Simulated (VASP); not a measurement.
# NiI2 (R-3m) in VASP: single point with LDA+U

Aim: the single point of NiI2 with LDA+U.

Everything below comes from runs of VASP 6.6.1. Logs are shortened: lines on timing, memory, paths and dates and some standing lists are left out, and cuts for length are marked.

**1. The cell of the first run**

The structure is trigonal, space group R-3m (No. 166). The conventional cell has a = 3.874 Å, b = 3.874 Å, c = 19.846 Å, α = 90.00°, β = 90.00°, γ = 120.00°. Ni (site symmetry -3m) has 6 I at 2.70 Å within 3.6 Å. Within 3.6 Å of I (site symmetry 3m) lie 3 Ni at 2.70 Å.

**2. Single point, LDA+U**

File INCAR:

```
SYSTEM = NiI2
PREC = Accurate
ENCUT = 520
EDIFF = 1E-7
ISMEAR = 0
SIGMA = 0.05
LREAL = .False.
LASPH = .True.
NELM = 150
ALGO = Normal
ISIF = 2
LWAVE = .False.
LCHARG = .False.
LMAXMIX = 4
LDAU = .True.
LDAUTYPE = 2
LDAUL = 2 -1
LDAUU = 7.2 0
LDAUJ = 0 0
LDAUPRINT = 1
GGA = CA
NBANDS = 19
```

File KPOINTS:

```
regular mesh
0
Gamma
  8 8 8
  0 0 0
```

File POSCAR:

```
NiI2
1.0
    1.9368721813      1.1182536753      6.6153351981
   -1.9368721813      1.1182536753      6.6153351981
    0.0000000000     -2.2365073505      6.6153351982
Ni I
1 2
Direct
    0.0000000000      0.0000000000      0.0000000000
    0.2568162273      0.2568162273      0.2568162273
    0.7431837727      0.7431837727      0.7431837727
```

Potentials or basis: VASP PAW LDA potentials, release 64 (Ni, I).

Command:

```bash
$ cat potpaw_LDA.64/Ni/POTCAR potpaw_LDA.64/I/POTCAR > POTCAR
$ mpirun -np 1 vasp_std > vasp.out
```

OUTCAR:

```text
SYSTEM = NiI2
   PREC = Accurate
   ENCUT = 520
   EDIFF = 1E-7
   ISMEAR = 0
   LREAL = .False.
   LASPH = .True.
   NELM = 150
   ISIF = 2
   GGA = CA

 ion  position               nearest neighbor table
   1  0.000  0.000  0.000-   3 2.70   3 2.70   2 2.70   2 2.70   3 2.70   2 2.70
   2  0.257  0.257  0.257-   1 2.70   1 2.70   1 2.70
   3  0.743  0.743  0.743-   1 2.70   1 2.70   1 2.70

  LATTYP: Found a trigonal (rhomboedric) cell.
 ALAT       =     6.9831672551
 COS(alpha) =     0.8461395385

  Lattice vectors:

 A1 = (   1.9368721813,   1.1182536753,   6.6153351981)
 A2 = (  -1.9368721813,   1.1182536753,   6.6153351981)
 A3 = (   0.0000000000,  -2.2365073505,   6.6153351982)

Analysis of symmetry for initial positions (statically):
=====================================================================
 Subroutine PRICEL returns:
 Original cell was already a primitive cell.

 Routine SETGRP: Setting up the symmetry group for a
 trigonal (rhombohedral) supercell.

 Subroutine GETGRP returns: Found 12 space group operations
 (whereof 12 operations were pure point group operations)
 out of a pool of 12 trial point group operations.

The static configuration has the point symmetry D_3d.

Analysis of symmetry for dynamics (positions and initial velocities):
=====================================================================
 Subroutine PRICEL returns:
 Original cell was already a primitive cell.

 Routine SETGRP: Setting up the symmetry group for a
 trigonal (rhombohedral) supercell.

 Subroutine GETGRP returns: Found 12 space group operations
 (whereof 12 operations were pure point group operations)
 out of a pool of 12 trial point group operations.

The dynamic configuration has the point symmetry D_3d.

 Subroutine INISYM returns: Found 12 space group operations
 (whereof 12 operations are pure point group operations),
 and found     1 'primitive' translations

----------------------------------------------------------------------------------------

                                     Primitive cell

  volume of cell :      85.9695

  direct lattice vectors                    reciprocal lattice vectors
     1.936872181  1.118253675  6.615335198     0.258148165  0.149041913  0.050387973
    -1.936872181  1.118253675  6.615335198    -0.258148165  0.149041913  0.050387973
     0.000000000 -2.236507351  6.615335198     0.000000000 -0.298083825  0.050387973

  length of vectors
     6.983167255  6.983167255  6.983167255     0.302312611  0.302312611  0.302312611

  position of ions in fractional coordinates (direct lattice)
     0.000000000  0.000000000  0.000000000
     0.256816227  0.256816227  0.256816227
     0.743183773  0.743183773  0.743183773

  ion indices of the primitive-cell ions
   primitive index   ion index
                 1           1
                 2           2
                 3           3

----------------------------------------------------------------------------------------

 KPOINTS: regular mesh

Automatic generation of k-mesh.
 Grid dimensions read from file:
 generate k-points for:    8    8    8

 Generating k-lattice:

  Cartesian coordinates                     Fractional coordinates (reciprocal lattice)
     0.032268521  0.018630239  0.006298497     0.125000000 -0.000000000 -0.000000000
    -0.032268521  0.018630239  0.006298497    -0.000000000  0.125000000 -0.000000000
     0.000000000 -0.037260478  0.006298497     0.000000000  0.000000000  0.125000000

  Length of vectors
     0.037789076  0.037789076  0.037789076

  Shift w.r.t. Gamma in fractional coordinates (k-lattice)
     0.000000000  0.000000000  0.000000000

 Subroutine IBZKPT returns following result:
 ===========================================

 Found     65 irreducible k-points:

 Following reciprocal coordinates:
            Coordinates               Weight
  0.000000  0.000000  0.000000      1.000000
  0.125000  0.000000 -0.000000      6.000000
  0.250000  0.000000 -0.000000      6.000000
  0.375000  0.000000 -0.000000      6.000000
  0.500000  0.000000 -0.000000      3.000000
  0.125000  0.125000 -0.000000      6.000000
[... 16 lines left out ...]
  0.250000  0.125000  0.125000      6.000000
  0.375000  0.125000  0.125000      6.000000
 [... further k-points ...]
   k-points           NKPTS =     65   k-points in BZ     NKDIM =     65   number of bands    NBANDS=     19
   number of dos      NEDOS =    301   number of ions     NIONS =      3
   total plane-waves  NPLWV = 157464
   dimension x,y,z NGX =    54 NGY =   54 NGZ =   54
   dimension x,y,z NGXF=   108 NGYF=  108 NGZF=  108
   ions per type =               1   2
   NGX,Y,Z   is equivalent  to a cutoff of  12.86, 12.86, 12.86 a.u.
   NGXF,Y,Z  is equivalent  to a cutoff of  25.71, 25.71, 25.71 a.u.
 SYSTEM =  NiI2
   PREC   = accura    normal or accurate (medium, high low for compatibility)
   ISTART =      0    job   : 0-new  1-cont  2-samecut
   ICHARG =      2    charge: 1-file 2-atom 10-const
   ISPIN  =      1    spin polarized calculation?
   LNONCOLLINEAR =      F non collinear calculations
   LSORBIT =      F    spin-orbit coupling
   LASPH  =      T    aspherical Exc in radial PAW
   ENCUT  =  520.0 eV  38.22 Ry    6.18 a.u.  12.98 12.98 12.98*2*pi/ulx,y,z
   NELM   =    150;   NELMIN=  2; NELMDL= -5     # of ELM steps
   EDIFF  = 0.1E-06   stopping-criterion for ELM
   LREAL  =      F    real-space projection
   EDIFFG = 0.1E-05   stopping-criterion for IOM
   NSW    =      0    number of steps for IOM
   IBRION =     -1    ionic relax: 0-MD 1-quasi-New 2-CG
   NFREE  =      0    steps in history (QN), initial steepest desc. (CG)
   ISIF   =      2    stress and relaxation
   ISYM   =      2    0-nonsym 1-usesym 2-fastsym
   POTIM  = 0.5000    time-step for ionic-motion
   TEBEG  =    0.0;   TEEND  =   0.0 temperature during run
   PSTRESS=    0.0 pullay stress
   NELECT =      24.0000    total number of electrons
   NUPDOWN=      -1.0000    fix difference up-down
   EMIN   =  10.00;   EMAX   =-10.00  energy-range for DOS
   EFERMI =   0.00;   METHOD = LEGACY
   ISMEAR =     0;   SIGMA  =   0.05  broadening in eV -4-tet -1-fermi 0-gaus
   EFERMI_NEDOS =   21; number of points for ismear=-14 and -15
   IALGO  =     38    algorithm
   IMIX   =      4    mixing-type and parameters
     AMIX     =   0.40;   BMIX     =  1.00
     AMIX_MAG =   1.60;   BMIX_MAG =  1.00
  volume/ion in A,a.u.               =      28.66       193.38
  Fermi-wavevector in a.u.,A,eV,Ry     =   1.069951  2.021914 15.575876  1.144795
  Thomas-Fermi vector in A             =   2.205646
   LORBIT       =      0    0 simple, 1 ext, 2 COOP (PROOUT), +10 PAW based schemes
 LDA+U is selected, type is set to LDAUTYPE =  2
   angular momentum for each species LDAUL =     2   -1
   U (eV)           for each species LDAUU =   7.2  0.0
   J (eV)           for each species LDAUJ =   0.0  0.0
   GGA     = CA    functional components
   LHFCALC =     F    Hartree Fock is set to
   AEXX    =    0.0000 exact exchange contribution
   IVDW    =     0    specifies the selected vdW correction
   LEPSILON=     F    determine dielectric tensor
   LRPA    =     F    only Hartree local field effects (RPA)
 non-spin polarized calculation
 Gauss-broadening in eV      SIGMA  =   0.05
  energy-cutoff  :      520.00
  volume of cell :       85.97
 maximum number of plane-waves:      2329
 NGX is ok and might be reduce to    54

atom =   1  type =  1  l = 2

 onsite density matrix

spin component  1

  0.8858 -0.0000  0.0000 -0.0928 -0.0000
 -0.0000  0.8247 -0.0000  0.0000 -0.0928
  0.0000 -0.0000  0.9538  0.0000  0.0000
 -0.0928  0.0000  0.0000  0.8247 -0.0000
 -0.0000 -0.0928  0.0000 -0.0000  0.8858

spin component  2

  0.8858 -0.0000  0.0000 -0.0928 -0.0000
 -0.0000  0.8247 -0.0000  0.0000 -0.0928
  0.0000 -0.0000  0.9538  0.0000  0.0000
 -0.0928  0.0000  0.0000  0.8247 -0.0000
 -0.0000 -0.0928  0.0000 -0.0000  0.8858

 occupancies and eigenvectors

  o =  0.7576  v =  0.5862  0.0000 -0.0000  0.8102  0.0000  0.0000  0.0000  0.0000  0.0000  0.0000      0.0000  0.0000  0.0000  0.0000  0.0000  0.0000  0.0000  0.0000  0.0000  0.0000
  o =  0.7576  v =  0.0000  0.0000  0.0000  0.0000  0.0000  0.5862  0.0000 -0.0000  0.8102  0.0000      0.0000  0.0000  0.0000  0.0000  0.0000  0.0000  0.0000  0.0000  0.0000  0.0000
  o =  0.7576  v =  0.0000 -0.8102 -0.0000  0.0000 -0.5862  0.0000  0.0000  0.0000  0.0000  0.0000      0.0000  0.0000  0.0000  0.0000  0.0000  0.0000  0.0000  0.0000  0.0000  0.0000
  o =  0.7576  v =  0.0000  0.0000  0.0000  0.0000  0.0000  0.0000 -0.8102 -0.0000  0.0000 -0.5862      0.0000  0.0000  0.0000  0.0000  0.0000  0.0000  0.0000  0.0000  0.0000  0.0000
  o =  0.9529  v =  0.0000 -0.5862 -0.0000  0.0000  0.8102  0.0000  0.0000  0.0000  0.0000  0.0000      0.0000  0.0000  0.0000  0.0000  0.0000  0.0000  0.0000  0.0000  0.0000  0.0000
  o =  0.9529  v =  0.0000  0.0000  0.0000  0.0000  0.0000  0.0000 -0.5862 -0.0000  0.0000  0.8102      0.0000  0.0000  0.0000  0.0000  0.0000  0.0000  0.0000  0.0000  0.0000  0.0000
  o =  0.9529  v = -0.8102  0.0000 -0.0000  0.5862  0.0000  0.0000  0.0000  0.0000  0.0000  0.0000      0.0000  0.0000  0.0000  0.0000  0.0000  0.0000  0.0000  0.0000  0.0000  0.0000
  o =  0.9529  v =  0.0000  0.0000  0.0000  0.0000  0.0000 -0.8102  0.0000 -0.0000  0.5862  0.0000      0.0000  0.0000  0.0000  0.0000  0.0000  0.0000  0.0000  0.0000  0.0000  0.0000
  o =  0.9538  v =  0.0000 -0.0000  1.0000  0.0000  0.0000  0.0000  0.0000  0.0000  0.0000  0.0000      0.0000  0.0000  0.0000  0.0000  0.0000  0.0000  0.0000  0.0000  0.0000  0.0000
  o =  0.9538  v =  0.0000  0.0000  0.0000  0.0000  0.0000  0.0000 -0.0000  1.0000  0.0000  0.0000      0.0000  0.0000  0.0000  0.0000  0.0000  0.0000  0.0000  0.0000  0.0000  0.0000

 number of electron      24.0000000 magnetization

 Free energy of the ion-electron system (eV)
  ---------------------------------------------------
  ext. energy  EPLUGINS =         0.00000000
  ---------------------------------------------------
  free energy    TOTEN  =        -6.61335878 eV

  energy without entropy =       -6.60546050  energy(sigma->0) =       -6.60940964

 E-fermi :   4.7897     XC(G=0):  -9.5229

 val. band max:        4.7896336371   @ k =   0.5000   0.3750   0.3750
 cond. band min:       4.7903168905   @ k =   0.1250   0.0000  -0.0000
 fundamental gap:      0.0006832534
 Fermi energy:         4.7896864563

 k-point     1 :       0.0000    0.0000    0.0000
  band No.  band energies     occupation
      1      -9.1291      2.00000
      2      -8.0731      2.00000
      3      -0.5899      2.00000
      4       1.4389      2.00000
      5       1.4389      2.00000
      6       2.1239      2.00000
[... 11 lines left out ...]
     18      12.4375      0.00000
     19      13.2531      0.00000

 k-point     2 :       0.1250    0.0000   -0.0000
  band No.  band energies     occupation
      1      -9.0067      2.00000
      2      -8.0172      2.00000
      3      -0.4204      2.00000
      4       1.2437      2.00000
      5       1.4963      2.00000
      6       1.9906      2.00000
[... 11 lines left out ...]
     18      12.2742      0.00000
     19      13.0277      0.00000

 k-point     3 :       0.2500    0.0000   -0.0000
  band No.  band energies     occupation
      1      -8.6737      2.00000
      2      -7.8863      2.00000
      3       0.0121      2.00000
      4       0.7367      2.00000
      5       1.2892      2.00000
      6       1.6645      2.00000
[... 11 lines left out ...]
     18      12.6660      0.00000
     19      12.7224      0.00000

 k-point     4 :       0.3750    0.0000   -0.0000
  band No.  band energies     occupation
      1      -8.2447      2.00000
      2      -7.7928      2.00000
      3      -0.2409      2.00000
      4       0.5273      2.00000
      5       0.8870      2.00000
      6       1.6194      2.00000
[... 407 lines left out ...]
     18      12.3209      0.00000
     19      13.2981      0.00000

 k-point    23 :       0.2500    0.1250    0.1250
  band No.  band energies     occupation
      1      -8.9766      2.00000
      2      -8.0638      2.00000
      3      -0.2792      2.00000
      4       1.2319      2.00000
      5       1.5028      2.00000
      6       1.9946      2.00000
[... 11 lines left out ...]
     18      11.9194      0.00000
     19      13.2303      0.00000

 k-point    24 :       0.3750    0.1250    0.1250
  band No.  band energies     occupation
      1      -8.6370      2.00000
      2      -7.9374      2.00000
      3       0.0893      2.00000
      4       0.7871      2.00000
      5       1.2557      2.00000
      6       1.6760      2.00000
[... 11 lines left out ...]
     18      12.6239      0.00000
     19      12.7396      0.00000

 [... further k-points ...]

------------------------ aborting loop because EDIFF is reached ----------------------------------------

  FORCE on cell =-STRESS in cart. coord.  units (eV):
  Direction    XX          YY          ZZ          XY          YZ          ZX
  --------------------------------------------------------------------------------------
  -------------------------------------------------------------------------------------
  Total       -3.4668282     -3.4668282     -3.2632406      0.0000000      0.0000000      0.0000000
  in kB      -64.6098157    -64.6098157    -60.8156398      0.0000000      0.0000000      0.0000000
  external PRESSURE =     -63.3450904 kB  Pullay stress =       0.0000000 kB

 VOLUME and BASIS-vectors are now :
 -----------------------------------------------------------------------------
  energy-cutoff  :      520.00
  volume of cell :       85.97
      direct lattice vectors                 reciprocal lattice vectors
     1.936872181  1.118253675  6.615335198     0.258148165  0.149041913  0.050387973
    -1.936872181  1.118253675  6.615335198    -0.258148165  0.149041913  0.050387973
     0.000000000 -2.236507351  6.615335198     0.000000000 -0.298083825  0.050387973

 POSITION                                       TOTAL-FORCE (eV/Angst)
 -----------------------------------------------------------------------------------
      0.00000      0.00000      0.00000         0.000000     -0.000000      0.000000
      0.00000      0.00000      5.09678         0.000000      0.000000      0.654175
      0.00000      0.00000     14.74923         0.000000     -0.000000     -0.654175
 -----------------------------------------------------------------------------------
    total drift:                                0.000000     -0.000000      0.000000

  FREE ENERGIE OF THE ION-ELECTRON SYSTEM (eV)
  ---------------------------------------------------
  free  energy   TOTEN  =        -6.6133587772 eV

  energy  without entropy=       -6.6054605038  energy(sigma->0) =       -6.60940964
```

Wall time 6.6 min (1 thread of Intel Xeon Platinum 8259CL at 2.50GHz (Skylake/Cascade Lake), shared host); peak memory 0.36 GiB.

What came out:

```
Free energy            : -6.6134 eV
Pressure               : -6.3 GPa
Largest force          : 0.654 eV/Å
Band gap on the k mesh : zero (bands 12 and 13 overlap by 0.70 eV)
```

Forces on the atoms (eV/Å):
```
Ni   0.000  0.000  0.000
I    0.000  0.000  0.654
I    0.000  0.000 -0.654
```

Stress tensor (GPa, compression positive):
```
-6.46  0.00  0.00
 0.00 -6.46  0.00
 0.00  0.00 -6.08
```

Eigenvalues of the final occupation matrices:
```
    site  spin  trace               eigenvalues
site 1 d     1   4.37  0.76 0.76 0.95 0.95 0.95
site 1 d     2   4.37  0.76 0.76 0.95 0.95 0.95
```

Caveat: the cell stands under tension; spin-orbit coupling is left out, which moves the levels of the heavy elements; the run has no spin polarisation; U without spin polarisation on a metal has little footing. Spin polarisation is off, so any magnetic state and its effect on volume and gap are missing.
